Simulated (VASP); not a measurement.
# RaSe (P6_3/mmc) in VASP: further runs, part 2 of 2

VASP 6.6.1. The steps go on from the part before.

**3. Single point, PBE (114.92 Å³/atom)**

This run uses another cell than the first one.

Contents of INCAR:

```
ALGO     = Normal         # electronic algorithm
EDIFF    = 1E-6           # SCF threshold, eV
ENCUT    = 520            # plane-wave cutoff, eV
GGA      = PE             # functional
ISIF     = 2              # what is computed and relaxed
ISMEAR   = 0              # smearing method
LASPH    = T              # aspherical terms in the spheres
LCHARG   = F              # write CHGCAR
LREAL    = F              # projectors in reciprocal space
LWAVE    = F              # write WAVECAR
NBANDS   = 24             # bands
NELM     = 100            # most SCF steps
PREC     = Accurate       # precision mode
SIGMA    = 0.05           # smearing width, eV
```

Contents of KPOINTS:

```
k-points
0
Gamma
  6 6 2
```

Contents of POSCAR:

```
RaSe
1.0
    5.4859068978      0.0000000000      0.0000000000
   -2.7429534489      4.7509347363      0.0000000000
    0.0000000000      0.0000000000     17.6374523593
Ra Se
2 2
Direct
    0.3333333333      0.6666666667      0.2500000000
    0.6666666667      0.3333333333      0.7500000000
    0.3333333333      0.6666666667      0.7500000000
    0.6666666667      0.3333333333      0.2500000000
```

Potentials or basis: VASP PAW PBE potentials, release 64 (Ra_sv, Se).

On the command line:

```
> cat potpaw_PBE.64/Ra_sv/POTCAR potpaw_PBE.64/Se/POTCAR > POTCAR
> mpirun -np 1 vasp_std > vasp.out
```

OUTCAR:

```text
EDIFF = 1E-6
   ENCUT = 520
   GGA = PE
   ISIF = 2
   ISMEAR = 0
   LASPH = T
   LREAL = F
   NELM = 100
   PREC = Accurate

 ion  position               nearest neighbor table
   1  0.333  0.667  0.250-   4 3.17   4 3.17   4 3.17
   2  0.667  0.333  0.750-   3 3.17   3 3.17   3 3.17
   3  0.333  0.667  0.750-   2 3.17   2 3.17   2 3.17
   4  0.667  0.333  0.250-   1 3.17   1 3.17   1 3.17

  LATTYP: Found a hexagonal cell.
 ALAT       =     5.4859068978
 C/A-ratio  =     3.2150477009

  Lattice vectors:

 A1 = (   5.4859068978,   0.0000000000,   0.0000000000)
 A2 = (  -2.7429534489,   4.7509347363,   0.0000000000)
 A3 = (   0.0000000000,   0.0000000000,  17.6374523593)

Analysis of symmetry for initial positions (statically):
=====================================================================
 Subroutine PRICEL returns:
 Original cell was already a primitive cell.

[... 160 lines left out ...]
  ---------------------------------------------------
  free energy    TOTEN  =       -15.04679230 eV

  energy without entropy =      -15.04679230  energy(sigma->0) =      -15.04679230

 E-fermi :  -1.5728     XC(G=0):  -4.0911

 val. band max:       -1.8386870876   @ k =   0.3333   0.3333   0.0000
 cond. band min:      -0.0429191282   @ k =   0.0000   0.0000   0.0000
 fundamental gap:      1.7957679594
 Fermi energy:        -1.5727517664

 k-point     1 :       0.0000    0.0000    0.0000
  band No.  band energies     occupation
      1     -30.9925      2.00000
      2     -30.9925      2.00000
      3     -12.9485      2.00000
      4     -12.9485      2.00000
      5     -12.6896      2.00000
      6     -12.6896      2.00000
[... 367 lines left out ...]
     23       2.9121      0.00000
     24       2.9121      0.00000

------------------------ aborting loop because EDIFF is reached ----------------------------------------

  FORCE on cell =-STRESS in cart. coord.  units (eV):
  Direction    XX          YY          ZZ          XY          YZ          ZX
  --------------------------------------------------------------------------------------
  -------------------------------------------------------------------------------------
  Total       -0.0155905     -0.0155905     -0.0336543      0.0000000      0.0000000      0.0000000
  in kB       -0.0543383     -0.0543383     -0.1172972      0.0000000      0.0000000      0.0000000
  external PRESSURE =      -0.0753246 kB  Pullay stress =       0.0000000 kB

 VOLUME and BASIS-vectors are now :
 -----------------------------------------------------------------------------
  energy-cutoff  :      520.00
  volume of cell :      459.69
      direct lattice vectors                 reciprocal lattice vectors
     5.485906898  0.000000000  0.000000000     0.182285266  0.105242448  0.000000000
    -2.742953449  4.750934736  0.000000000     0.000000000  0.210484895  0.000000000
     0.000000000  0.000000000 17.637452359     0.000000000  0.000000000  0.056697531

 POSITION                                       TOTAL-FORCE (eV/Angst)
 -----------------------------------------------------------------------------------
     -0.00000      3.16729      4.40936         0.000000     -0.000000      0.000000
      2.74295      1.58364     13.22809        -0.000000      0.000000      0.000000
     -0.00000      3.16729     13.22809         0.000000     -0.000000      0.000000
      2.74295      1.58364      4.40936        -0.000000      0.000000      0.000000
 -----------------------------------------------------------------------------------
    total drift:                                0.000000     -0.000000      0.000000

  FREE ENERGIE OF THE ION-ELECTRON SYSTEM (eV)
  ---------------------------------------------------
  free  energy   TOTEN  =       -15.0467923010 eV

  energy  without entropy=      -15.0467923010  energy(sigma->0) =      -15.04679230
```

OSZICAR:

```text
N       E                     dE             d eps       ncg     rms          rms(c)
DAV:   1     0.257921401482E+03    0.25792E+03   -0.10590E+04   728   0.959E+02
DAV:   2     0.246639493450E+02   -0.23326E+03   -0.22021E+03  1040   0.214E+02
DAV:   3    -0.162002440066E+02   -0.40864E+02   -0.40702E+02   832   0.876E+01
[... 16 lines left out ...]
DAV:  20    -0.150467404346E+02   -0.36962E-03   -0.79235E-04   752   0.138E-01    0.145E-01
DAV:  21    -0.150467809136E+02   -0.40479E-04   -0.64868E-05   864   0.520E-02    0.106E-01
DAV:  22    -0.150467908990E+02   -0.99854E-05   -0.14075E-05   736   0.198E-02    0.658E-02
DAV:  23    -0.150467930041E+02   -0.21051E-05   -0.54450E-06   840   0.899E-03    0.117E-01
DAV:  24    -0.150467923010E+02    0.70313E-06   -0.56602E-06   728   0.115E-02
   1 F= -.15046792E+02 E0= -.15046792E+02  d E =-.142822E-14
```

Run time: 3.2 min. Hardware: 1 thread of Intel Xeon 6975P-C (Granite Rapids), shared host; peak memory 0.64 GiB.

What came out:

```yaml
Free_energy: -15.0468 eV
Band_gap_on_the_k_mesh: 1.80 eV (least direct gap 2.04 eV)
```

Levels at points of the mesh, in eV from the valence-band top:
```csv
k point,band 13,band 14,band 15,band 16,band 17,band 18,band 19,band 20
"(0.00, 0.00, 0.00)",-0.82,-0.82,-0.27,-0.25,1.80,2.12,3.27,3.79
"(0.50, 0.00, 0.00)",-0.44,-0.44,-0.15,-0.15,3.16,3.32,3.65,3.70
"(0.00, 0.00, 0.50)",-0.82,-0.82,-0.26,-0.26,1.93,1.93,3.60,3.60
"(0.50, 0.00, 0.50)",-0.44,-0.44,-0.15,-0.15,3.24,3.24,3.64,3.64
```

Caveat: there is no dipole correction, which matters where the two faces differ; spin-orbit coupling is left out, which moves the levels of the heavy elements.

**4. Relaxation of shape and atoms at fixed volume, PBE (114.92 Å³/atom)**

This run uses another cell than the first one.

Contents of INCAR:

```
SYSTEM = RaSe
PREC     = Accurate       ! precision mode
ENCUT    = 600            ! plane-wave cutoff, eV
EDIFF    = 1E-6           ! SCF threshold, eV
ISMEAR   = 0              ! smearing method
SIGMA    = 0.05           ! smearing width, eV
LREAL    = .False.        ! projectors in reciprocal space
LASPH    = .True.         ! aspherical terms in the spheres
NELM     = 100            ! most SCF steps
ALGO     = Normal         ! electronic algorithm
ISIF     = 4              ! what is computed and relaxed
LWAVE    = .False.        ! write WAVECAR
LCHARG   = .False.        ! write CHGCAR
GGA      = PE             ! functional
IBRION   = 2              ! ionic algorithm
NSW      = 60             ! ionic steps
EDIFFG   = -0.01          ! ionic threshold
```

Contents of KPOINTS:

```
Automatic mesh
0
Gamma
  6 6 2
  0 0 0
```

POSCAR is that of step 3.

On the command line:

```
> cat potpaw_PBE.64/Ra_sv/POTCAR potpaw_PBE.64/Se/POTCAR > POTCAR
> mpirun -np 1 vasp_std > vasp.out
```

It took 3.6 min on 1 thread of Intel Xeon 6975P-C (Granite Rapids), shared host; peak memory 0.77 GiB.

Results (log left out):

| Property | Result |
| --- | --- |
| Free energy | -15.0457 eV |
| Band gap on the k mesh | 1.80 eV (least direct gap 2.04 eV) |

Final structure:
```
CELL_PARAMETERS angstrom
5.48591 0.00000 0.00000
-2.74295 4.75093 0.00000
0.00000 0.00000 17.63745
ATOMIC_POSITIONS crystal
Ra 0.33333 0.66667 0.25000
Ra 0.66667 0.33333 0.75000
Se 0.33333 0.66667 0.75000
Se 0.66667 0.33333 0.25000
```

Levels at points of the mesh, in eV from the valence-band top:
| k point | band 12 | band 13 | band 14 | band 15 | band 16 | band 17 | band 18 | band 19 | band 20 |
| --- | --- | --- | --- | --- | --- | --- | --- | --- | --- |
| (0.00, 0.00, 0.00) | -0.82 | -0.82 | -0.82 | -0.27 | -0.25 | 1.80 | 2.12 | 3.27 | 3.79 |
| (0.50, 0.00, 0.00) | -1.03 | -0.44 | -0.44 | -0.15 | -0.15 | 3.16 | 3.32 | 3.65 | 3.70 |
| (0.00, 0.00, 0.50) | -0.82 | -0.82 | -0.82 | -0.26 | -0.26 | 1.93 | 1.93 | 3.60 | 3.60 |
| (0.50, 0.00, 0.50) | -1.03 | -0.44 | -0.44 | -0.15 | -0.15 | 3.24 | 3.24 | 3.64 | 3.64 |

Caveat: there is no dipole correction, which matters where the two faces differ; the relaxation moved the vacuum too, so the length across it says nothing of the material; spin-orbit coupling is left out, which moves the levels of the heavy elements.

**5. The runs side by side**

| task | cell | k mesh | cutoff (eV) | gap on the mesh (eV) |
| --- | --- | --- | --- | --- |
| single point | a = 5.836, b = 5.836, c = 15.524 Å, angles 90.0, 90.0, 120.0°, 4 atoms | 4 × 4 × 2 | 520 | 1.65 |
| single point | a = 5.486, b = 5.486, c = 17.637 Å, angles 90.0, 90.0, 120.0°, 4 atoms | 6 × 6 × 2 | 520 | 1.80 |
| relaxation of shape and atoms at fixed volume | relaxed from a = 5.486, b = 5.486, c = 17.637 Å, angles 90.0, 90.0, 120.0°, 4 atoms | 6 × 6 × 2 | 600 | 1.80 |

Alike in all rows: level PBE; potentials or basis VASP PAW PBE potentials, release 64 (Ra_sv, Se); no spin polarisation; smearing gaussian 0.05 eV.

Caveats: spin-orbit coupling is left out, which moves the levels of the heavy elements; there is no dipole correction, which matters where the two faces differ (at least some runs); the relaxation moved the vacuum too, so the length across it says nothing of the material (at least some runs).

Total energies depend on the potentials used, so only differences within one code and one set of settings carry meaning.
